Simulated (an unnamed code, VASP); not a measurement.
**Two plane-wave programs on CsCl**

```xyz
2
Lattice="4.1198 0.0000 0.0000 0.0000 4.1198 0.0000 0.0000 0.0000 4.1198" Properties=species:S:1:pos:R:3 pbc="T T T"
Cs    0.0000    0.0000    0.0000
Cl    2.0599    2.0599    2.0599
```

Alike in both runs: task single point; functional PBE; k mesh 6 × 6 × 6; occupations gaussian, width 0.02 eV; no spin polarisation.

```csv
,VASP,unnamed code
version,VASP 6.6.1,unnamed code
potentials or method,"VASP PAW PBE potentials, release 64 (Cs_sv, Cl), cutoff 500 eV","scalar-relativistic, plane waves, PAW"
valence electrons in the cell,16,16
```

|  | VASP | unnamed code | unnamed code less VASP |
| --- | --- | --- | --- |
| gap on the k mesh at the Fermi level (eV) | 5.27 | 5.28 | +0.012 |
| least direct gap on the mesh (eV) | 5.27 | 5.28 | +0.012 |
| pressure (GPa) | 1.1 | 1.0 | -0.02 |

With one functional, cell and mesh, what is left measures potentials, basis and numerics.

Neither program's run includes spin-orbit coupling.

Time and hardware:

|  | VASP | unnamed code |
| --- | --- | --- |
| wall time | not given | 1.5 s |
| run on | 1 core | 1 thread |
| processor | Intel Xeon 8259CL | Intel Xeon Platinum 8259CL (Skylake/Cascade Lake) |
| launch command | `mpirun -np 1 vasp_std > vasp.out` | `dft run input.yaml --threads 1 --pin off --max-ram 2560MiB --backend cpu --events-out ev --progress --plain --runs-dir out` |

Each time is that of a single run on a shared host, so it is rough. A run may also have computed things that aren't shown. The unnamed code was a development build.
